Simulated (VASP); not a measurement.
# Co (P6_3/mmc) in VASP: a series of runs

The runs below take Co through electric field gradients, with PBEsol.

All numbers are computed with VASP 6.6.1; they aren't measurements. Logs are shortened: lines on timing, memory, paths and dates and some standing lists are left out, and cuts for length are marked.

### Step 1. The cell of the first run

The structure is hexagonal, space group P6_3/mmc (No. 194). The conventional cell has a = 2.536 Å, b = 2.536 Å, c = 4.118 Å, α = 90.00°, β = 90.00°, γ = 120.00°. Co (site symmetry -6m2) has 12 Co at 2.53 to 2.54 Å within 3.3 Å.

### Step 2. Electric field gradients, PBEsol, collinear spin, ferromagnetic start (11.47 Å³/atom)

INCAR

```
  PREC = Accurate
  ENCUT = 520
  EDIFF = 1E-8
  ISMEAR = -1
  SIGMA = 0.05
  LREAL = False
  LASPH = True
  NELM = 150
  ALGO = Normal
  ISIF = 2
  LWAVE = False
  LCHARG = False
  ISPIN = 2
  MAGMOM = 2 2
  LORBIT = 11
  LMAXMIX = 4
  GGA = PS
  LEFG = True
  NBANDS = 20
```

KPOINTS

```
regular mesh
0
Gamma
  19 19 10
```

POSCAR

```
Co
1.0
    2.5356834805      0.0000000000      0.0000000000
   -1.2678417403      2.1959663102      0.0000000000
    0.0000000000      0.0000000000      4.1180935048
Co
2
Direct
    0.3333333333      0.6666666667      0.2500000000
    0.6666666667      0.3333333333      0.7500000000
```

Potentials or basis: VASP PAW PBE potentials, release 64 (Co).

Launch:

```console
cat potpaw_PBE.64/Co/POTCAR > POTCAR
mpirun -np 1 vasp_std > vasp.out
```

OUTCAR:

```text
PREC = Accurate
   ENCUT = 520
   EDIFF = 1E-8
   ISMEAR = -1
   LREAL = False
   LASPH = True
   NELM = 150
   ISIF = 2
   ISPIN = 2
   LORBIT = 11
   GGA = PS

 ion  position               nearest neighbor table
   1  0.333  0.667  0.250-   2 2.53   2 2.53   2 2.53   2 2.53   2 2.53   2 2.53
   2  0.667  0.333  0.750-   1 2.53   1 2.53   1 2.53   1 2.53   1 2.53   1 2.53

  LATTYP: Found a hexagonal cell.
 ALAT       =     2.5356834805
 C/A-ratio  =     1.6240566050

  Lattice vectors:

 A1 = (   2.5356834805,   0.0000000000,   0.0000000000)
 A2 = (  -1.2678417403,   2.1959663102,   0.0000000000)
 A3 = (   0.0000000000,   0.0000000000,   4.1180935048)

Analysis of symmetry for initial positions (statically):
=====================================================================
 Subroutine PRICEL returns:
 Original cell was already a primitive cell.

 Routine SETGRP: Setting up the symmetry group for a
 hexagonal supercell.

 Subroutine GETGRP returns: Found 24 space group operations
 (whereof 12 operations were pure point group operations)
 out of a pool of 24 trial point group operations.

The static configuration has the point symmetry D_3d.
 The point group associated with its full space group is D_6h.

Analysis of symmetry for dynamics (positions and initial velocities):
=====================================================================
 Subroutine PRICEL returns:
 Original cell was already a primitive cell.

 Routine SETGRP: Setting up the symmetry group for a
 hexagonal supercell.

 Subroutine GETGRP returns: Found 24 space group operations
 (whereof 12 operations were pure point group operations)
 out of a pool of 24 trial point group operations.

The dynamic configuration has the point symmetry D_3d.
 The point group associated with its full space group is D_6h.

Analysis of structural, dynamic, and magnetic symmetry:
=====================================================================
 Subroutine PRICEL returns:
 Original cell was already a primitive cell.

 Routine SETGRP: Setting up the symmetry group for a
 hexagonal supercell.

 Subroutine GETGRP returns: Found 24 space group operations
[... 167 lines left out ...]
      5       6.8056      1.00000
      6       7.0864      1.00000
[... 541 lines left out ...]
     19      31.6058      0.00000
     20      33.2332      0.00000

 [... further k-points ...]

 spin component 2

 k-point     1 :       0.0000    0.0000    0.0000
  band No.  band energies     occupation
      1       0.7116      1.00000
      2       5.3810      1.00000
      3       8.4107      1.00000
      4       8.4653      1.00000
      5       8.4653      1.00000
      6       8.7970      0.99997
[... 541 lines left out ...]
     19      31.9601      0.00000
     20      33.6085      0.00000

 [... further k-points ...]

------------------------ aborting loop because EDIFF is reached ----------------------------------------

  FORCE on cell =-STRESS in cart. coord.  units (eV):
  Direction    XX          YY          ZZ          XY          YZ          ZX
  --------------------------------------------------------------------------------------
  -------------------------------------------------------------------------------------
  Total       -2.7404985     -2.7404985     -2.9236835      0.0000000      0.0000000      0.0000000
  in kB     -191.4799168   -191.4799169   -204.2791412      0.0000000      0.0000000      0.0000000
  external PRESSURE =    -195.7463249 kB  Pullay stress =       0.0000000 kB

 VOLUME and BASIS-vectors are now :
 -----------------------------------------------------------------------------
  energy-cutoff  :      520.00
  volume of cell :       22.93
      direct lattice vectors                 reciprocal lattice vectors
     2.535683480  0.000000000  0.000000000     0.394370988  0.227690196  0.000000000
    -1.267841740  2.195966310  0.000000000     0.000000000  0.455380392  0.000000000
     0.000000000  0.000000000  4.118093505     0.000000000  0.000000000  0.242830815

 POSITION                                       TOTAL-FORCE (eV/Angst)
 -----------------------------------------------------------------------------------
     -0.00000      1.46398      1.02952        -0.000000     -0.000000      0.000000
      1.26784      0.73199      3.08857         0.000000      0.000000      0.000000
 -----------------------------------------------------------------------------------
    total drift:                                0.000000     -0.000000     -0.000000

  FREE ENERGIE OF THE ION-ELECTRON SYSTEM (eV)
  ---------------------------------------------------
  free  energy   TOTEN  =       -15.3258478065 eV

  energy  without entropy=      -15.3100454838  energy(sigma->0) =      -15.31794665

 Electric field gradients (V/A^2)
---------------------------------------------------------------------
 ion       V_xx      V_yy      V_zz      V_xy      V_xz      V_yz
---------------------------------------------------------------------
   1       0.998     0.999    -1.997     0.001     0.000    -0.000
   2       0.998     0.999    -1.997     0.001    -0.000     0.000
---------------------------------------------------------------------

 Electric field gradients after diagonalization (V/A^2)
 (convention: |V_zz| > |V_xx| > |V_yy|)
----------------------------------------------------------------------
 ion       V_xx      V_yy      V_zz     asymmetry (V_yy - V_xx)/ V_zz
----------------------------------------------------------------------
   1       0.999     0.998    -1.997       0.001
   2       0.999     0.998    -1.997       0.001
----------------------------------------------------------------------

           NMR quadrupolar parameters

 Cq : quadrupolar parameter    Cq=e*Q*V_zz/h
 eta: asymmetry parameters     (V_yy - V_xx)/ V_zz
 Q  : nuclear electric quadrupole moment in mb (millibarn)
----------------------------------------------------------------------
 ion       Cq(MHz)       eta       Q (mb)
----------------------------------------------------------------------
   1      -0.005       0.001       1.000
   2      -0.005       0.001       1.000
----------------------------------------------------------------------

 total charge

# of ion       s       p       d       tot
------------------------------------------
    1        0.467   0.479   7.223   8.168
    2        0.467   0.479   7.223   8.168
--------------------------------------------------
tot          0.934   0.957  14.445  16.336

 magnetization (x)

# of ion       s       p       d       tot
------------------------------------------
    1       -0.014  -0.050   1.739   1.675
    2       -0.014  -0.050   1.739   1.675
--------------------------------------------------
tot         -0.028  -0.100   3.478   3.350
```

OSZICAR:

```text
N       E                     dE             d eps       ncg     rms          rms(c)
DAV:   1     0.841608275065E+02    0.84161E+02   -0.82208E+03 20136   0.122E+03
DAV:   2    -0.133137555291E+02   -0.97475E+02   -0.87671E+02 19512   0.215E+02
DAV:   3    -0.178056691555E+02   -0.44919E+01   -0.42978E+01 21840   0.561E+01
DAV:   4    -0.178733726690E+02   -0.67704E-01   -0.67653E-01 23508   0.607E+00
DAV:   5    -0.178753461650E+02   -0.19735E-02   -0.19734E-02 22316   0.980E-01    0.151E+01
DAV:   6    -0.159508078250E+02    0.19245E+01   -0.97215E+00 21632   0.627E+01    0.799E+00
DAV:   7    -0.153613739655E+02    0.58943E+00   -0.16559E+00 21888   0.237E+01    0.376E+00
DAV:   8    -0.153427026411E+02    0.18671E-01   -0.16837E-02 25656   0.113E+00    0.151E+00
DAV:   9    -0.153272208493E+02    0.15482E-01   -0.29757E-03 31308   0.941E-01    0.466E-01
DAV:  10    -0.153261262619E+02    0.10946E-02   -0.43896E-04 24988   0.242E-01    0.179E-01
DAV:  11    -0.153258599285E+02    0.26633E-03   -0.10633E-04 28368   0.156E-01    0.341E-02
DAV:  12    -0.153258517069E+02    0.82216E-05   -0.69381E-06 22128   0.236E-02    0.207E-02
DAV:  13    -0.153258479783E+02    0.37286E-05   -0.21324E-06 29892   0.157E-02    0.928E-03
DAV:  14    -0.153258479035E+02    0.74857E-07   -0.28960E-07 21600   0.408E-03    0.184E-03
DAV:  15    -0.153258477579E+02    0.14553E-06   -0.14582E-08 18900   0.135E-03    0.903E-04
DAV:  16    -0.153258477784E+02   -0.20499E-07   -0.19326E-09 10208   0.476E-04    0.451E-04
DAV:  17    -0.153258478025E+02   -0.24061E-07   -0.48112E-10  9972   0.220E-04    0.806E-05
DAV:  18    -0.153258478065E+02   -0.39809E-08   -0.11849E-10  9896   0.907E-05
   1 F= -.15325848E+02 E0= -.15317947E+02  d E =-.158023E-01  mag=     3.2990
```

Wall time 100 s (1 thread of Intel Xeon 6975P-C (Granite Rapids), shared host); peak memory 0.26 GiB.

What came out:

* Free energy: -15.3258 eV
* Pressure: -19.6 GPa
* Net moment: 3.30 μB per cell
* Site moments: Co +1.68 μB
* Largest electric field gradient by atom: Co -2.0 V/Å²
* Valence electrons inside the program's atomic spheres: Co 8.17

Stress tensor (GPa, compression positive):
```
-19.15   0.00   0.00
  0.00 -19.15   0.00
  0.00   0.00 -20.43
```

Electric field gradients, principal values (V/Å²):
```tsv
atom	least	middle	greatest (by size)
1 Co	0.998	0.999	-1.997
2 Co	0.998	0.999	-1.997
```

Caveat: the cell stands under tension; without QUAD_EFG the Cq values of the log hold for a quadrupole moment of 1 mb, not for the nuclei; the PAW data sets were made with another functional, which shifts forces and pressure a little.

### Step 3. Electric field gradients, PBEsol, collinear spin, ferromagnetic start (11.91 Å³/atom)

This run uses another cell than the first one, of 11.91 Å³/atom.

INCAR

```
SYSTEM = Co
PREC = Accurate ; ENCUT = 520
EDIFF = 1E-8 ; ISMEAR = -1
SIGMA = 0.05 ; LREAL = .FALSE.
LASPH = .TRUE. ; NELM = 150
ALGO = Normal ; ISIF = 2
LWAVE = .FALSE. ; LCHARG = .FALSE.
ISPIN = 2 ; MAGMOM = 2 2
LORBIT = 11 ; LMAXMIX = 4
GGA = PS ; LEFG = .TRUE.
NBANDS = 20
```

KPOINTS

```
regular mesh
0
G
  19 19 10
  0 0 0
```

POSCAR

```
Co
1.0
    2.5684055861      0.0000000000      0.0000000000
   -1.2842027931      2.2243044849      0.0000000000
    0.0000000000      0.0000000000      4.1712360565
Co
2
Direct
    0.3333333333      0.6666666667      0.2500000000
    0.6666666667      0.3333333333      0.7500000000
```

Potentials or basis: VASP PAW PBE potentials, release 64 (Co).

Launch:

```console
cat potpaw_PBE.64/Co/POTCAR > POTCAR
mpirun -np 1 vasp_std > vasp.out
```

OUTCAR:

```text
SYSTEM = Co
   PREC = Accurate
   ENCUT = 520
   EDIFF = 1E-8
   ISMEAR = -1
   LREAL = .FALSE.
   LASPH = .TRUE.
   NELM = 150
   ISIF = 2
   ISPIN = 2
   LORBIT = 11
   GGA = PS

 ion  position               nearest neighbor table
   1  0.333  0.667  0.250-   2 2.56   2 2.56   2 2.56   2 2.56   2 2.56   2 2.56
   2  0.667  0.333  0.750-   1 2.56   1 2.56   1 2.56   1 2.56   1 2.56   1 2.56

  LATTYP: Found a hexagonal cell.
 ALAT       =     2.5684055861
 C/A-ratio  =     1.6240566050

  Lattice vectors:

 A1 = (   2.5684055861,   0.0000000000,   0.0000000000)
 A2 = (  -1.2842027931,   2.2243044849,   0.0000000000)
 A3 = (   0.0000000000,   0.0000000000,   4.1712360565)

Analysis of symmetry for initial positions (statically):
=====================================================================
 Subroutine PRICEL returns:
 Original cell was already a primitive cell.

 Routine SETGRP: Setting up the symmetry group for a
 hexagonal supercell.

 Subroutine GETGRP returns: Found 24 space group operations
 (whereof 12 operations were pure point group operations)
[... 1324 lines left out ...]
    total drift:                               -0.000000      0.000000     -0.000000

  FREE ENERGIE OF THE ION-ELECTRON SYSTEM (eV)
  ---------------------------------------------------
  free  energy   TOTEN  =       -15.2016887839 eV

  energy  without entropy=      -15.1854025570  energy(sigma->0) =      -15.19354567

 Electric field gradients (V/A^2)
---------------------------------------------------------------------
 ion       V_xx      V_yy      V_zz      V_xy      V_xz      V_yz
---------------------------------------------------------------------
   1       1.108     1.110    -2.218     0.002     0.000    -0.000
   2       1.108     1.110    -2.218     0.002    -0.000     0.000
---------------------------------------------------------------------

 Electric field gradients after diagonalization (V/A^2)
 (convention: |V_zz| > |V_xx| > |V_yy|)
----------------------------------------------------------------------
 ion       V_xx      V_yy      V_zz     asymmetry (V_yy - V_xx)/ V_zz
----------------------------------------------------------------------
   1       1.111     1.106    -2.218       0.002
   2       1.111     1.106    -2.218       0.002
----------------------------------------------------------------------

           NMR quadrupolar parameters

 Cq : quadrupolar parameter    Cq=e*Q*V_zz/h
 eta: asymmetry parameters     (V_yy - V_xx)/ V_zz
 Q  : nuclear electric quadrupole moment in mb (millibarn)
----------------------------------------------------------------------
 ion       Cq(MHz)       eta       Q (mb)
----------------------------------------------------------------------
   1      -0.005       0.002       1.000
   2      -0.005       0.002       1.000
----------------------------------------------------------------------

 total charge

# of ion       s       p       d       tot
------------------------------------------
    1        0.453   0.449   7.201   8.103
    2        0.453   0.449   7.201   8.103
--------------------------------------------------
tot          0.906   0.898  14.402  16.206

 magnetization (x)

# of ion       s       p       d       tot
------------------------------------------
    1       -0.013  -0.049   1.773   1.711
    2       -0.013  -0.049   1.773   1.711
--------------------------------------------------
tot         -0.027  -0.098   3.546   3.421
```

OSZICAR:

```text
N       E                     dE             d eps       ncg     rms          rms(c)
DAV:   1     0.838444693293E+02    0.83844E+02   -0.82279E+03 20008   0.120E+03
DAV:   2    -0.132869344147E+02   -0.97131E+02   -0.87422E+02 19496   0.213E+02
DAV:   3    -0.176994512556E+02   -0.44125E+01   -0.42191E+01 21876   0.554E+01
DAV:   4    -0.177661187006E+02   -0.66667E-01   -0.66617E-01 23656   0.598E+00
DAV:   5    -0.177680346759E+02   -0.19160E-02   -0.19159E-02 22148   0.961E-01    0.147E+01
DAV:   6    -0.159134560388E+02    0.18546E+01   -0.10438E+01 21496   0.639E+01    0.860E+00
DAV:   7    -0.152336657568E+02    0.67979E+00   -0.18513E+00 21700   0.247E+01    0.370E+00
DAV:   8    -0.152181025638E+02    0.15563E-01   -0.17832E-02 25288   0.111E+00    0.143E+00
DAV:   9    -0.152031742857E+02    0.14928E-01   -0.30852E-03 30684   0.919E-01    0.460E-01
DAV:  10    -0.152020513293E+02    0.11230E-02   -0.43824E-04 24948   0.243E-01    0.191E-01
DAV:  11    -0.152016996514E+02    0.35168E-03   -0.13503E-04 27912   0.172E-01    0.381E-02
DAV:  12    -0.152016924872E+02    0.71642E-05   -0.83021E-06 22428   0.254E-02    0.231E-02
DAV:  13    -0.152016888697E+02    0.36175E-05   -0.21103E-06 30336   0.151E-02    0.930E-03
DAV:  14    -0.152016888533E+02    0.16388E-07   -0.34276E-07 21088   0.429E-03    0.197E-03
DAV:  15    -0.152016887386E+02    0.11471E-06   -0.17324E-08 20188   0.136E-03    0.824E-04
DAV:  16    -0.152016887616E+02   -0.22993E-07   -0.16353E-09 10192   0.447E-04    0.406E-04
DAV:  17    -0.152016887803E+02   -0.18777E-07   -0.42435E-10  9880   0.192E-04    0.935E-05
DAV:  18    -0.152016887839E+02   -0.36082E-08   -0.10038E-10  9812   0.823E-05
   1 F= -.15201689E+02 E0= -.15193546E+02  d E =-.162862E-01  mag=     3.3565
```

stdout:

```text
POSCAR found type information on POSCAR Co
 POSCAR found :  1 types and       2 ions
 scaLAPACK will be used
 -----------------------------------------------------------------------------
|                                                                             |
|                                                                             |
|     You enforced a specific xc type in the INCAR file but a different       |
|     I HOPE YOU KNOW WHAT YOU ARE DOING!                                     |
|                                                                             |
 -----------------------------------------------------------------------------

 LDA part: xc-table for (Slater+PW92), standard interpolation
 POSCAR, INCAR and KPOINTS ok, starting setup
 FFT: planning ... GRIDC
 FFT: planning ... GRID_SOFT
 FFT: planning ... GRID
 WAVECAR not read
 entering main loop
ion   1

ion   2
```

Wall time 1.9 min (1 thread of Intel Xeon 6975P-C (Granite Rapids), shared host); peak memory 0.26 GiB.

Results:

- Free energy: -15.2017 eV
- Pressure: -24.5 GPa
- Net moment: 3.36 μB per cell
- Site moments: Co +1.71 μB
- Largest electric field gradient by atom: Co -2.2 V/Å²
- Valence electrons inside the program's atomic spheres: Co 8.10

Electric field gradients, principal values (V/Å²):
| atom | least | middle | greatest (by size) |
| --- | --- | --- | --- |
| 1 Co | 1.106 | 1.111 | -2.218 |
| 2 Co | 1.106 | 1.111 | -2.218 |

Caveat: the cell stands under tension; without QUAD_EFG the Cq values of the log hold for a quadrupole moment of 1 mb, not for the nuclei; the PAW data sets were made with another functional, which shifts forces and pressure a little.

(Part 1 of 2 ends here.)
